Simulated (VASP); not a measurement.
# Au in VASP: further runs

Au is run at these levels: PBEsol; tasks: single point.

Everything below comes from runs of VASP 6.6.1. Logs are shortened: lines on timing, memory, paths and dates and some standing lists are left out, and cuts for length are marked.

## 1. The cell of the first run

It takes space group Cmcm (No. 63, orthorhombic). Conventional cell: a = 2.791 Å, b = 4.955 Å, c = 4.728 Å, α = 90.00°, β = 90.00°, γ = 90.00°. Au (site symmetry m2m) has 12 Au at 2.79 to 2.87 Å within 3.7 Å.

## 2. Single point, PBEsol

The input, INCAR:

```
PREC = Accurate ; ENCUT = 520
EDIFF = 1E-7 ; ISMEAR = 0
SIGMA = 0.1 ; LREAL = False
LASPH = True ; NELM = 100
ALGO = Fast ; ISIF = 2
LWAVE = False ; LCHARG = True
GGA = PS ; LELF = True
LVHAR = True ; NBANDS = 18
```

The input, KPOINTS:

```
Automatic mesh
0
Gamma
  16 16 10
```

The input, POSCAR:

```
Au
1.0
    1.3955516004     -2.4776381901      0.0000000000
    1.3955516004      2.4776381901      0.0000000000
    0.0000000000      0.0000000000      4.7280252508
Au
2
Direct
    0.6638483110      0.3361516890      0.2500000000
    0.3361516890      0.6638483110      0.7500000000
```

Potentials or basis: VASP PAW PBE potentials, release 64 (Au).

On the command line:

```
$ cat potpaw_PBE.64/Au/POTCAR > POTCAR
$ mpirun -np 1 vasp_std > vasp.out
```

OUTCAR:

```text
PREC = Accurate
   ENCUT = 520
   EDIFF = 1E-7
   ISMEAR = 0
   LREAL = False
   LASPH = True
   NELM = 100
   ISIF = 2
   GGA = PS

 ion  position               nearest neighbor table
   1  0.664  0.336  0.250-   2 2.87   2 2.87   2 2.87   2 2.87   2 2.87   2 2.87
   2  0.336  0.664  0.750-   1 2.87   1 2.87   1 2.87   1 2.87   1 2.87   1 2.87

  LATTYP: Found a base centered orthorhombic cell.
 ALAT       =     2.7911032008
 B/A-ratio  =     1.7753827156
 C/A-ratio  =     1.6939628923

  Lattice vectors:

 A1 = (   1.3955516004,  -2.4776381901,   0.0000000000)
 A2 = (   1.3955516004,   2.4776381901,   0.0000000000)
 A3 = (   0.0000000000,   0.0000000000,   4.7280252508)

Analysis of symmetry for initial positions (statically):
=====================================================================
 Subroutine PRICEL returns:
 Original cell was already a primitive cell.

 Routine SETGRP: Setting up the symmetry group for a
 base centered orthorhombic supercell.

 Subroutine GETGRP returns: Found  8 space group operations
 (whereof  4 operations were pure point group operations)
 out of a pool of  8 trial point group operations.

The static configuration has the point symmetry C_2h.
 The point group associated with its full space group is D_2h.

Analysis of symmetry for dynamics (positions and initial velocities):
=====================================================================
 Subroutine PRICEL returns:
 Original cell was already a primitive cell.

 Routine SETGRP: Setting up the symmetry group for a
 base centered orthorhombic supercell.

 Subroutine GETGRP returns: Found  8 space group operations
 (whereof  4 operations were pure point group operations)
 out of a pool of  8 trial point group operations.

The dynamic configuration has the point symmetry C_2h.
 The point group associated with its full space group is D_2h.

 Subroutine INISYM returns: Found  8 space group operations
 (whereof  4 operations are pure point group operations),
 and found     1 'primitive' translations

----------------------------------------------------------------------------------------

                                     Primitive cell

  volume of cell :      32.6959

  direct lattice vectors                    reciprocal lattice vectors
     1.395551600 -2.477638190  0.000000000     0.358281270 -0.201805091  0.000000000
     1.395551600  2.477638190  0.000000000     0.358281270  0.201805091  0.000000000
     0.000000000  0.000000000  4.728025251     0.000000000  0.000000000  0.211504793

  length of vectors
     2.843634166  2.843634166  4.728025251     0.411206473  0.411206473  0.211504793

  position of ions in fractional coordinates (direct lattice)
     0.663848311  0.336151689  0.250000000
     0.336151689  0.663848311  0.750000000

  ion indices of the primitive-cell ions
   primitive index   ion index
                 1           1
                 2           2

----------------------------------------------------------------------------------------

 KPOINTS: Automatic mesh

Automatic generation of k-mesh.
 Grid dimensions read from file:
 generate k-points for:   16   16   10

 Generating k-lattice:

  Cartesian coordinates                     Fractional coordinates (reciprocal lattice)
     0.022392579 -0.012612818  0.000000000     0.062500000  0.000000000  0.000000000
     0.022392579  0.012612818  0.000000000     0.000000000  0.062500000  0.000000000
     0.000000000  0.000000000  0.021150479     0.000000000  0.000000000  0.100000000

  Length of vectors
     0.025700405  0.025700405  0.021150479

  Shift w.r.t. Gamma in fractional coordinates (k-lattice)
     0.000000000  0.000000000  0.000000000

 Subroutine IBZKPT returns following result:
 ===========================================

 Found    438 irreducible k-points:

 Following reciprocal coordinates:
            Coordinates               Weight
  0.000000  0.000000  0.000000      1.000000
  0.062500  0.000000  0.000000      4.000000
  0.125000  0.000000  0.000000      4.000000
  0.187500  0.000000  0.000000      4.000000
  0.250000  0.000000  0.000000      4.000000
  0.312500  0.000000  0.000000      4.000000
[... 16 lines left out ...]
 -0.125000  0.062500  0.000000      4.000000
 -0.062500  0.062500  0.000000      2.000000
 [... further k-points ...]
   k-points           NKPTS =    438   k-points in BZ     NKDIM =    438   number of bands    NBANDS=     18
   number of dos      NEDOS =    301   number of ions     NIONS =      2
   total plane-waves  NPLWV =  20736
   dimension x,y,z NGX =    24 NGY =   24 NGZ =   36
   dimension x,y,z NGXF=    48 NGYF=   48 NGZF=   72
   ions per type =               2
   NGX,Y,Z   is equivalent  to a cutoff of  14.03, 14.03, 12.66 a.u.
   NGXF,Y,Z  is equivalent  to a cutoff of  28.06, 28.06, 25.32 a.u.
 SYSTEM =  unknown system
   PREC   = accura    normal or accurate (medium, high low for compatibility)
   ISTART =      0    job   : 0-new  1-cont  2-samecut
   ICHARG =      2    charge: 1-file 2-atom 10-const
   ISPIN  =      1    spin polarized calculation?
   LNONCOLLINEAR =      F non collinear calculations
   LSORBIT =      F    spin-orbit coupling
   LASPH  =      T    aspherical Exc in radial PAW
   ENCUT  =  520.0 eV  38.22 Ry    6.18 a.u.   5.29  5.29  8.79*2*pi/ulx,y,z
   NELM   =    100;   NELMIN=  2; NELMDL= -5     # of ELM steps
   EDIFF  = 0.1E-06   stopping-criterion for ELM
   LREAL  =      F    real-space projection
   EDIFFG = 0.1E-05   stopping-criterion for IOM
   NSW    =      0    number of steps for IOM
   IBRION =     -1    ionic relax: 0-MD 1-quasi-New 2-CG
   NFREE  =      0    steps in history (QN), initial steepest desc. (CG)
   ISIF   =      2    stress and relaxation
   ISYM   =      2    0-nonsym 1-usesym 2-fastsym
   POTIM  = 0.5000    time-step for ionic-motion
   TEBEG  =    0.0;   TEEND  =   0.0 temperature during run
   PSTRESS=    0.0 pullay stress
   NELECT =      22.0000    total number of electrons
   NUPDOWN=      -1.0000    fix difference up-down
   EMIN   =  10.00;   EMAX   =-10.00  energy-range for DOS
   EFERMI =   0.00;   METHOD = LEGACY
   ISMEAR =     0;   SIGMA  =   0.10  broadening in eV -4-tet -1-fermi 0-gaus
   EFERMI_NEDOS =   21; number of points for ismear=-14 and -15
   IALGO  =     68    algorithm
   IMIX   =      4    mixing-type and parameters
     AMIX     =   0.40;   BMIX     =  1.00
     AMIX_MAG =   1.60;   BMIX_MAG =  1.00
  volume/ion in A,a.u.               =      16.35       110.32
  Fermi-wavevector in a.u.,A,eV,Ry     =   1.434557  2.710920 28.000169  2.057954
  Thomas-Fermi vector in A             =   2.553953
   LORBIT       =      0    0 simple, 1 ext, 2 COOP (PROOUT), +10 PAW based schemes
   GGA     = PS    functional components
   LHFCALC =     F    Hartree Fock is set to
   AEXX    =    0.0000 exact exchange contribution
   IVDW    =     0    specifies the selected vdW correction
   LEPSILON=     F    determine dielectric tensor
   LRPA    =     F    only Hartree local field effects (RPA)
 non-spin polarized calculation
 RMM-DIIS sequential band-by-band and
 Gauss-broadening in eV      SIGMA  =   0.10
  energy-cutoff  :      520.00
  volume of cell :       32.70
 maximum number of plane-waves:       893
 NGX is ok and might be reduce to    24

 number of electron      22.0000002 magnetization

 Free energy of the ion-electron system (eV)
  ---------------------------------------------------
  ext. energy  EPLUGINS =         0.00000000
  ---------------------------------------------------
  free energy    TOTEN  =        -7.79857600 eV

  energy without entropy =       -7.79523736  energy(sigma->0) =       -7.79690668

 E-fermi :   9.9451     XC(G=0): -13.1320

 val. band max:        9.9370207516   @ k =   0.5000   0.5000   0.2000
 cond. band min:       9.9462026701   @ k =   0.5000   0.1250   0.3000
 fundamental gap:      0.0091819185
 Fermi energy:         9.9451171192

 k-point     1 :       0.0000    0.0000    0.0000
  band No.  band energies     occupation
      1      -0.3848      2.00000
      2       2.1768      2.00000
      3       4.8880      2.00000
      4       4.9936      2.00000
      5       5.3693      2.00000
      6       5.3910      2.00000
[... 10 lines left out ...]
     17      28.5244      0.00000
     18      29.2262      0.00000

 k-point     2 :       0.0625    0.0000    0.0000
  band No.  band energies     occupation
      1      -0.2538      2.00000
      2       2.2878      2.00000
      3       4.8454      2.00000
      4       5.0960      2.00000
      5       5.3814      2.00000
      6       5.4365      2.00000
[... 10 lines left out ...]
     17      27.8663      0.00000
     18      28.4458      0.00000

 k-point     3 :       0.1250    0.0000    0.0000
  band No.  band energies     occupation
      1       0.1281      2.00000
      2       2.5940      2.00000
      3       4.7203      2.00000
      4       5.3166      2.00000
      5       5.4010      2.00000
      6       5.5337      2.00000
[... 10 lines left out ...]
     17      26.7389      0.00000
     18      28.2584      0.00000

 k-point     4 :       0.1875    0.0000    0.0000
  band No.  band energies     occupation
      1       0.7218      2.00000
      2       2.9870      2.00000
      3       4.5777      2.00000
      4       5.1002      2.00000
      5       5.1819      2.00000
      6       5.7286      2.00000
[... 375 lines left out ...]
      4       5.2197      2.00000
      5       5.4247      2.00000
      6       5.4593      2.00000
[... 10 lines left out ...]
     17      27.3152      0.00000
     18      27.4868      0.00000

 k-point    23 :      -0.1250    0.0625    0.0000
  band No.  band energies     occupation
      1      -0.0084      2.00000
      2       2.4841      2.00000
      3       4.6701      2.00000
      4       5.1916      2.00000
      5       5.3582      2.00000
      6       5.5801      2.00000
[... 10 lines left out ...]
     17      27.6723      0.00000
     18      27.9368      0.00000

 k-point    24 :      -0.0625    0.0625    0.0000
  band No.  band energies     occupation
      1      -0.2597      2.00000
      2       2.2802      2.00000
      3       4.7696      2.00000
      4       5.0886      2.00000
      5       5.3698      2.00000
      6       5.4529      2.00000
[... 10 lines left out ...]
     17      28.0055      0.00000
     18      28.4967      0.00000

 [... further k-points ...]

------------------------ aborting loop because EDIFF is reached ----------------------------------------

  FORCE on cell =-STRESS in cart. coord.  units (eV):
  Direction    XX          YY          ZZ          XY          YZ          ZX
  --------------------------------------------------------------------------------------
  -------------------------------------------------------------------------------------
  Total        1.5663029      1.5619732      1.5625879      0.0000000      0.0000000      0.0000000
  in kB       76.7525408     76.5403783     76.5704992      0.0000000      0.0000000      0.0000000
  external PRESSURE =      76.6211394 kB  Pullay stress =       0.0000000 kB

 VOLUME and BASIS-vectors are now :
 -----------------------------------------------------------------------------
  energy-cutoff  :      520.00
  volume of cell :       32.70
      direct lattice vectors                 reciprocal lattice vectors
     1.395551600 -2.477638190  0.000000000     0.358281270 -0.201805091  0.000000000
     1.395551600  2.477638190  0.000000000     0.358281270  0.201805091  0.000000000
     0.000000000  0.000000000  4.728025251     0.000000000  0.000000000  0.211504793

 POSITION                                       TOTAL-FORCE (eV/Angst)
 -----------------------------------------------------------------------------------
      1.39555     -0.81191      1.18201         0.000000      0.000229     -0.000000
      1.39555      0.81191      3.54602         0.000000     -0.000229      0.000000
 -----------------------------------------------------------------------------------
    total drift:                                0.000000     -0.000000      0.000000

  FREE ENERGIE OF THE ION-ELECTRON SYSTEM (eV)
  ---------------------------------------------------
  free  energy   TOTEN  =        -7.7985760018 eV

  energy  without entropy=       -7.7952373621  energy(sigma->0) =       -7.79690668
```

It took 3 min on 1 thread of Intel Xeon Platinum 8488C (Sapphire Rapids), shared host; peak memory 0.32 GiB.

Results:

```yaml
Free_energy: -7.7986 eV
Pressure: 7.7 GPa
Band_gap_on_the_k_mesh: zero (bands 11 and 12 overlap by 6.75 eV)
```

Caveat: the cell stands under pressure; the PAW data sets were made with another functional, which shifts forces and pressure a little; spin-orbit coupling is left out, which moves the levels of the heavy elements.

## 3. Single point, PBEsol

This run uses another cell than the first one, of 16.76 Å³/atom.

The input, INCAR:

```
SYSTEM = Au
PREC     = Accurate       ! precision mode
ENCUT    = 520            ! plane-wave cutoff, eV
EDIFF    = 1E-7           ! SCF threshold, eV
ISMEAR   = 0              ! smearing method
SIGMA    = 0.1            ! smearing width, eV
LREAL    = .False.        ! projectors in reciprocal space
LASPH    = .True.         ! aspherical terms in the spheres
NELM     = 100            ! most SCF steps
ALGO     = Fast           ! electronic algorithm
ISIF     = 2              ! what is computed and relaxed
LWAVE    = .False.        ! write WAVECAR
LCHARG   = .True.         ! write CHGCAR
GGA      = PS             ! functional
LELF     = .True.         ! ELF
LVHAR    = .True.       
NBANDS   = 18             ! bands
```

The input, KPOINTS:

```
Automatic mesh
0
Gamma
  16 16 10
  0 0 0
```

The input, POSCAR:

```
Au
1.0
    1.4040506517     -2.5011061817      0.0000000000
    1.4040506517      2.5011061817      0.0000000000
    0.0000000000      0.0000000000      4.7719046837
Au
2
Direct
    0.6637795300      0.3362204700      0.2500000000
    0.3362204700      0.6637795300      0.7500000000
```

Potentials or basis: VASP PAW PBE potentials, release 64 (Au).

On the command line:

```
$ cat potpaw_PBE.64/Au/POTCAR > POTCAR
$ mpirun -np 1 vasp_std > vasp.out
```

It took 2.7 min on 1 thread of Intel Xeon Platinum 8488C (Sapphire Rapids), shared host; peak memory 0.33 GiB.

The run converged. Its results:

```yaml
Free_energy: -7.8254 eV
Pressure: 2.7 GPa
Band_gap_on_the_k_mesh: zero (bands 11 and 12 overlap by 6.64 eV)
```

Levels at points of the mesh, in eV from the Fermi level:
| k point | band 8 | band 9 | band 10 | band 11 | band 12 | band 13 | band 14 | band 15 |
| --- | --- | --- | --- | --- | --- | --- | --- | --- |
| (0.00, 0.00, 0.00) | -3.67 | -3.50 | -2.17 | -2.14 | -1.24 | 2.82 | 14.51 | 15.77 |
| (0.50, 0.00, 0.00) | -1.92 | -1.82 | -1.64 | 0.43 | 1.76 | 5.88 | 7.38 | 7.65 |
| (0.50, 0.50, 0.00) | -1.89 | -1.87 | -1.67 | 0.32 | 1.42 | 5.70 | 7.25 | 7.34 |
| (0.00, 0.00, 0.50) | -4.50 | -2.69 | -2.69 | -2.57 | -2.57 | 10.80 | 10.80 | 14.87 |
| (0.50, 0.00, 0.50) | -2.45 | -1.70 | -1.70 | 0.51 | 0.51 | 4.19 | 4.19 | 13.42 |
| (0.50, 0.50, 0.50) | -2.37 | -1.76 | -1.76 | 0.21 | 0.21 | 3.89 | 3.89 | 13.08 |

Caveat: the PAW data sets were made with another functional, which shifts forces and pressure a little; spin-orbit coupling is left out, which moves the levels of the heavy elements.

[end of part 1 of 2]

The gap in the log of VASP goes by the Fermi energy; the results here count the filled bands.